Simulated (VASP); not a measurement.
# InGa3P4 (I-42m) in VASP: relaxation of cell and atoms with PBE

Aim: the relaxation of cell and atoms of InGa3P4 with PBE.

Program: VASP 6.6.1. These are calculated values, not measurements. Logs are shortened: lines on timing, memory, paths and dates and some standing lists are left out, and cuts for length are marked.

### 1 The cell of the first run

The structure is tetragonal, space group I-42m (No. 121). Conventional cell: a = 5.323 Å, b = 5.323 Å, c = 10.647 Å, α = 90.00°, β = 90.00°, γ = 90.00°. Ga (site symmetry -4) has 4 P at 2.31 Å within 3.0 Å. Ga (site symmetry -42m) has 4 P at 2.31 Å within 3.0 Å. Within 3.0 Å of P (site symmetry m) lie 3 Ga at 2.31 Å and 1 In at 2.31 Å. In (site symmetry -42m) has 4 P at 2.31 Å within 3.0 Å.

### 2 Relaxation of cell and atoms, PBE

INCAR reads:

```
SYSTEM = InGa3P4
PREC = Accurate ; ENCUT = 600
EDIFF = 1E-6 ; ISMEAR = -1
SIGMA = 0.02 ; LREAL = .FALSE.
LASPH = .TRUE. ; NELM = 80
ALGO = Normal ; ISIF = 3
LWAVE = .FALSE. ; LCHARG = .FALSE.
GGA = PE ; IBRION = 2
NSW = 80 ; EDIFFG = -0.005
```

KPOINTS reads:

```
Automatic mesh
0
G
  6 6 6
  0 0 0
```

POSCAR reads:

```
InGa3P4
1.0
   -2.6617290785      2.6617290785      5.3234581571
    2.6617290785     -2.6617290785      5.3234581571
    2.6617290785      2.6617290785     -5.3234581571
Ga P In
3 4 1
Direct
    0.7500000000      0.2500000000      0.5000000000
    0.5000000000      0.5000000000      0.0000000000
    0.2500000000      0.7500000000      0.5000000000
    0.1250000000      0.6250000000      0.0000000000
    0.8750000000      0.8750000000      0.5000000000
    0.6250000000      0.1250000000      0.0000000000
    0.3750000000      0.3750000000      0.5000000000
    0.0000000000      0.0000000000      0.0000000000
```

Potentials or basis: VASP PAW PBE potentials, release 64 (Ga_d, P, In_d).

On the command line:

```bash
$ cat potpaw_PBE.64/Ga_d/POTCAR potpaw_PBE.64/P/POTCAR potpaw_PBE.64/In_d/POTCAR > POTCAR
$ mpirun -np 1 vasp_std > vasp.out
```

OUTCAR:

```text
SYSTEM = InGa3P4
   PREC = Accurate
   ENCUT = 600
   EDIFF = 1E-6
   ISMEAR = -1
   LREAL = .FALSE.
   LASPH = .TRUE.
   NELM = 80
   ISIF = 3
   GGA = PE
   IBRION = 2
   NSW = 80
   EDIFFG = -0.005

 ion  position               nearest neighbor table
   1  0.750  0.250  0.500-   4 2.31   5 2.31   7 2.31   6 2.31
   2  0.500  0.500  0.000-   4 2.31   5 2.31   6 2.31   7 2.31
   3  0.250  0.750  0.500-   5 2.31   6 2.31   7 2.31   4 2.31
   4  0.125  0.625  0.000-   2 2.31   3 2.31   8 2.31   1 2.31
   5  0.875  0.875  0.500-   1 2.31   3 2.31   8 2.31   2 2.31
   6  0.625  0.125  0.000-   1 2.31   2 2.31   8 2.31   3 2.31
   7  0.375  0.375  0.500-   1 2.31   2 2.31   3 2.31   8 2.31
   8  0.000  0.000  0.000-   4 2.31   6 2.31   7 2.31   5 2.31

  LATTYP: Found a body centered tetragonal cell.
 ALAT       =     5.3234581570
 C/A-ratio  =     2.0000000000

  Lattice vectors:

 A1 = (  -2.6617290785,   2.6617290785,   5.3234581571)
 A2 = (   2.6617290785,  -2.6617290785,   5.3234581571)
 A3 = (   2.6617290785,   2.6617290785,  -5.3234581571)

Analysis of symmetry for initial positions (statically):
=====================================================================
 Subroutine PRICEL returns:
 Original cell was already a primitive cell.

 Routine SETGRP: Setting up the symmetry group for a
 body centered tetragonal supercell.

 Subroutine GETGRP returns: Found  8 space group operations
 (whereof  8 operations were pure point group operations)
 out of a pool of 16 trial point group operations.

The static configuration has the point symmetry D_2d.

Analysis of symmetry for dynamics (positions and initial velocities):
=====================================================================
 Subroutine PRICEL returns:
 Original cell was already a primitive cell.

 Routine SETGRP: Setting up the symmetry group for a
 body centered tetragonal supercell.

 Subroutine GETGRP returns: Found  8 space group operations
 (whereof  8 operations were pure point group operations)
 out of a pool of 16 trial point group operations.

The dynamic configuration has the point symmetry D_2d.

 Subroutine INISYM returns: Found  8 space group operations
 (whereof  8 operations are pure point group operations),
 and found     1 'primitive' translations

----------------------------------------------------------------------------------------

                                     Primitive cell

  volume of cell :     150.8626

  direct lattice vectors                    reciprocal lattice vectors
    -2.661729079  2.661729079  5.323458157     0.000000000  0.187847818  0.093923909
     2.661729079 -2.661729079  5.323458157     0.187847818  0.000000000  0.093923909
     2.661729079  2.661729079 -5.323458157     0.187847818  0.187847818  0.000000000

  length of vectors
     6.519878076  6.519878076  6.519878076     0.210020245  0.210020245  0.265656932

  position of ions in fractional coordinates (direct lattice)
     0.750000000  0.250000000  0.500000000
     0.500000000  0.500000000  0.000000000
     0.250000000  0.750000000  0.500000000
     0.125000000  0.625000000  0.000000000
     0.875000000  0.875000000  0.500000000
     0.625000000  0.125000000  0.000000000
     0.375000000  0.375000000  0.500000000
     0.000000000  0.000000000  0.000000000

  ion indices of the primitive-cell ions
   primitive index   ion index
                 1           1
                 2           2
                 3           3
                 4           4
                 5           5
                 6           6
                 7           7
                 8           8

----------------------------------------------------------------------------------------

 KPOINTS: Automatic mesh

Automatic generation of k-mesh.
 Grid dimensions read from file:
 generate k-points for:    6    6    6

 Generating k-lattice:

  Cartesian coordinates                     Fractional coordinates (reciprocal lattice)
     0.000000000  0.031307970  0.015653985     0.166666667  0.000000000  0.000000000
     0.031307970  0.000000000  0.015653985     0.000000000  0.166666667  0.000000000
     0.031307970  0.031307970  0.000000000     0.000000000  0.000000000  0.166666667

  Length of vectors
     0.035003374  0.035003374  0.044276155

  Shift w.r.t. Gamma in fractional coordinates (k-lattice)
     0.000000000  0.000000000  0.000000000

 Subroutine IBZKPT returns following result:
 ===========================================

 Found     30 irreducible k-points:

 Following reciprocal coordinates:
            Coordinates               Weight
  0.000000  0.000000  0.000000      1.000000
  0.166667  0.000000 -0.000000      8.000000
  0.333333  0.000000 -0.000000      8.000000
  0.500000  0.000000 -0.000000      4.000000
  0.166667  0.166667 -0.000000      8.000000
  0.333333  0.166667 -0.000000     16.000000
[... 16 lines left out ...]
 -0.333333 -0.333333  0.166667      8.000000
 -0.166667 -0.333333  0.166667      8.000000
 [... further k-points ...]
   k-points           NKPTS =     30   k-points in BZ     NKDIM =     30   number of bands    NBANDS=     43
   number of dos      NEDOS =    301   number of ions     NIONS =      8
   total plane-waves  NPLWV = 157464
   dimension x,y,z NGX =    54 NGY =   54 NGZ =   54
   dimension x,y,z NGXF=   108 NGYF=  108 NGZF=  108
   ions per type =               3   4   1
   NGX,Y,Z   is equivalent  to a cutoff of  13.77, 13.77, 13.77 a.u.
   NGXF,Y,Z  is equivalent  to a cutoff of  27.54, 27.54, 27.54 a.u.
 SYSTEM =  InGa3P4
   PREC   = accura    normal or accurate (medium, high low for compatibility)
   ISTART =      0    job   : 0-new  1-cont  2-samecut
   ICHARG =      2    charge: 1-file 2-atom 10-const
   ISPIN  =      1    spin polarized calculation?
   LNONCOLLINEAR =      F non collinear calculations
   LSORBIT =      F    spin-orbit coupling
   LASPH  =      T    aspherical Exc in radial PAW
   ENCUT  =  600.0 eV  44.10 Ry    6.64 a.u.  13.02 13.02 13.02*2*pi/ulx,y,z
   NELM   =     80;   NELMIN=  2; NELMDL= -5     # of ELM steps
   EDIFF  = 0.1E-05   stopping-criterion for ELM
   LREAL  =      F    real-space projection
   EDIFFG = -.5E-02   stopping-criterion for IOM
   NSW    =     80    number of steps for IOM
   IBRION =      2    ionic relax: 0-MD 1-quasi-New 2-CG
   NFREE  =      1    steps in history (QN), initial steepest desc. (CG)
   ISIF   =      3    stress and relaxation
   ISYM   =      2    0-nonsym 1-usesym 2-fastsym
   POTIM  = 0.5000    time-step for ionic-motion
   TEBEG  =    0.0;   TEEND  =   0.0 temperature during run
   PSTRESS=    0.0 pullay stress
   NELECT =      72.0000    total number of electrons
   NUPDOWN=      -1.0000    fix difference up-down
   EMIN   =  10.00;   EMAX   =-10.00  energy-range for DOS
   EFERMI =   0.00;   METHOD = LEGACY
   ISMEAR =    -1;   SIGMA  =   0.02  broadening in eV -4-tet -1-fermi 0-gaus
   EFERMI_NEDOS =   21; number of points for ismear=-14 and -15
   IALGO  =     38    algorithm
   IMIX   =      4    mixing-type and parameters
     AMIX     =   0.40;   BMIX     =  1.00
     AMIX_MAG =   1.60;   BMIX_MAG =  1.00
  volume/ion in A,a.u.               =      18.86       127.26
  Fermi-wavevector in a.u.,A,eV,Ry     =   1.279357  2.417635 22.269402  1.636755
  Thomas-Fermi vector in A             =   2.411847
   LORBIT       =      0    0 simple, 1 ext, 2 COOP (PROOUT), +10 PAW based schemes
   GGA     = PE    functional components
   LHFCALC =     F    Hartree Fock is set to
   AEXX    =    0.0000 exact exchange contribution
   IVDW    =     0    specifies the selected vdW correction
   LEPSILON=     F    determine dielectric tensor
   LRPA    =     F    only Hartree local field effects (RPA)
 conjugate gradient relaxation of ions
 non-spin polarized calculation
  energy-cutoff  :      600.00
  volume of cell :      150.86
 maximum number of plane-waves:      5098
 NGX is ok and might be reduce to    54
   NGX = 27   NGY = 27   NGZ = 27

--------------------------------------- Ionic step        1  -------------------------------------------

 number of electron      72.0000004 magnetization

 Free energy of the ion-electron system (eV)
  ---------------------------------------------------
  ext. energy  EPLUGINS =         0.00000000
  ---------------------------------------------------
  free energy    TOTEN  =       -33.98252281 eV

  energy without entropy =      -33.98252281  energy(sigma->0) =      -33.98252281

 E-fermi :   6.7341     XC(G=0): -10.2793

 val. band max:        6.2971791107   @ k =   0.0000   0.0000   0.0000
 cond. band min:       7.6902106239   @ k =  -0.1667  -0.1667   0.1667
 fundamental gap:      1.3930315132
 Fermi energy:         6.7341462005

 k-point     1 :       0.0000    0.0000    0.0000
  band No.  band energies     occupation
      1      -8.7489      2.00000
      2      -8.7205      2.00000
      3      -8.7205      2.00000
      4      -8.5171      2.00000
      5      -8.5160      2.00000
      6      -8.5160      2.00000
[... 1093 lines left out ...]
     42       9.7595      0.00000
     43      10.0924      0.00000

 [... further k-points ...]

------------------------ aborting loop because EDIFF is reached ----------------------------------------

  FORCE on cell =-STRESS in cart. coord.  units (eV):
  Direction    XX          YY          ZZ          XY          YZ          ZX
  --------------------------------------------------------------------------------------
  -------------------------------------------------------------------------------------
  Total       16.8719254     16.8719254     16.8501618      0.0000000      0.0000000      0.0000000
  in kB      179.1817172    179.1817172    178.9505857      0.0000000      0.0000000      0.0000000
  external PRESSURE =     179.1046734 kB  Pullay stress =       0.0000000 kB
[... 29 lines left out ...]
--------------------------------------- Ionic step        2  -------------------------------------------

 number of electron      72.0000020 magnetization

 E-fermi :   3.4268     XC(G=0):  -8.9749

 val. band max:        3.2899049178   @ k =   0.0000   0.0000   0.0000
 cond. band min:       3.5484258398   @ k =   0.0000   0.0000   0.0000
 fundamental gap:      0.2585209220
 Fermi energy:         3.4267640440

 k-point     1 :       0.0000    0.0000    0.0000
  band No.  band energies     occupation
      1     -11.1584      2.00000
      2     -11.1488      2.00000
      3     -11.1488      2.00000
      4     -11.1122      2.00000
      5     -11.1122      2.00000
      6     -11.0878      2.00000
[... 1093 lines left out ...]
     42       6.3877      0.00000
     43       7.0023      0.00000

 [... further k-points ...]

------------------------ aborting loop because EDIFF is reached ----------------------------------------

  FORCE on cell =-STRESS in cart. coord.  units (eV):
  Direction    XX          YY          ZZ          XY          YZ          ZX
  --------------------------------------------------------------------------------------
  -------------------------------------------------------------------------------------
  Total       -8.5916772     -8.5916772     -8.7104444      0.0000000     -0.0000000      0.0000000
  in kB      -68.2366148    -68.2366148    -69.1798845      0.0000000     -0.0000000      0.0000000
  external PRESSURE =     -68.5510381 kB  Pullay stress =       0.0000000 kB
[... 65 lines left out ...]
  FREE ENERGIE OF THE ION-ELECTRON SYSTEM (eV)
  ---------------------------------------------------
  free  energy   TOTEN  =       -35.6295565354 eV

  energy  without entropy=      -35.6295565354  energy(sigma->0) =      -35.62955654

[... ionic steps 4 to 9 ...]

--------------------------------------- Ionic step       10  -------------------------------------------

 number of electron      72.0000011 magnetization

------------------------ aborting loop because EDIFF is reached ----------------------------------------
[... 79 lines left out ...]
--------------------------------------- Ionic step       12  -------------------------------------------

 number of electron      72.0000011 magnetization

 Free energy of the ion-electron system (eV)
  ---------------------------------------------------
  ext. energy  EPLUGINS =         0.00000000
  ---------------------------------------------------
  free energy    TOTEN  =       -35.68025807 eV

  energy without entropy =      -35.68025807  energy(sigma->0) =      -35.68025807

 E-fermi :   4.9284     XC(G=0):  -9.5437

 val. band max:        4.4989037128   @ k =   0.0000   0.0000   0.0000
 cond. band min:       5.6538293734   @ k =   0.0000   0.0000   0.0000
 fundamental gap:      1.1549256606
 Fermi energy:         4.9283530995

 k-point     1 :       0.0000    0.0000    0.0000
  band No.  band energies     occupation
      1     -10.1020      2.00000
      2     -10.0851      2.00000
      3     -10.0851      2.00000
      4     -10.0187      2.00000
      5     -10.0187      2.00000
      6      -9.9839      2.00000
[... 1093 lines left out ...]
     42       7.7288      0.00000
     43       8.2941      0.00000

 [... further k-points ...]

------------------------ aborting loop because EDIFF is reached ----------------------------------------

  FORCE on cell =-STRESS in cart. coord.  units (eV):
  Direction    XX          YY          ZZ          XY          YZ          ZX
  --------------------------------------------------------------------------------------
  -------------------------------------------------------------------------------------
  Total        0.0279352      0.0279352      0.0048424      0.0000000      0.0000000      0.0000000
  in kB        0.2526045      0.2526045      0.0437876      0.0000000      0.0000000      0.0000000
  external PRESSURE =       0.1829989 kB  Pullay stress =       0.0000000 kB
[... 23 lines left out ...]
  FREE ENERGIE OF THE ION-ELECTRON SYSTEM (eV)
  ---------------------------------------------------
  free  energy   TOTEN  =       -35.6802580747 eV

  energy  without entropy=      -35.6802580747  energy(sigma->0) =      -35.68025807

 reached required accuracy - stopping structural energy minimisation
```

Wall time 81 min (1 thread of Intel Xeon 8259CL, shared host); peak memory 0.57 GiB.

Results:

* Free energy: -35.6803 eV
* Relaxed volume: 22.15 Å³/atom
* Relaxed cell: a = 6.875 Å, b = 6.875 Å, c = 6.875 Å, α = 131.75°, β = 131.75°, γ = 70.62°
* Space group after relaxing (to 0.1 Å): I-42m (No. 121)
* Energy gained by relaxing: 212.2 meV/atom
* Ionic steps: 12
* Pressure after relaxing: 0.0 GPa
* Band gap on the k mesh: 1.15 eV

Step by step:
```
step  energy change (eV)  largest force (eV/Å)  pressure (GPa)  volume (Å³)
   1              0.0000                2.3038           17.91       150.86
   2             -1.1008                0.1461           -6.86       201.73
   3             -1.6470                0.4881           -0.87       179.76
   4             -1.6471                0.5100           -0.58       179.15
   5             -1.6856                0.2579           -0.06       177.49
   6             -1.6954                0.0480            0.49       175.97
   7             -1.6955                0.0617            0.45       176.11
   8             -1.6974                0.0250           -0.15       177.60
   9             -1.6976                0.0233           -0.03       177.25
  10             -1.6976                0.0236           -0.01       177.22
  11             -1.6977                0.0084            0.00       177.20
  12             -1.6977                0.0007            0.02       177.18
```

Final structure:
```cif
data_structure
_symmetry_space_group_name_H-M 'P 1'
_symmetry_Int_Tables_number 1
_cell_length_a 6.8750
_cell_length_b 6.8750
_cell_length_c 6.8750
_cell_angle_alpha 131.752
_cell_angle_beta 131.752
_cell_angle_gamma 70.621
_cell_volume 177.18
loop_
_atom_site_label
_atom_site_type_symbol
_atom_site_fract_x
_atom_site_fract_y
_atom_site_fract_z
_atom_site_occupancy
Ga1 Ga 0.75000 0.25000 0.50000 1
Ga2 Ga 0.50000 0.50000 0.00000 1
Ga3 Ga 0.25000 0.75000 0.50000 1
P1 P 0.13293 0.60690 0.00000 1
P2 P 0.86707 0.86707 0.47396 1
P3 P 0.60690 0.13293 0.00000 1
P4 P 0.39310 0.39310 0.52604 1
In1 In 0.00000 0.00000 0.00000 1
```

Caveat: the volume moved by over 15 % at a fixed basis, so the end points are rough; spin-orbit coupling is left out, which moves the levels of the heavy elements.
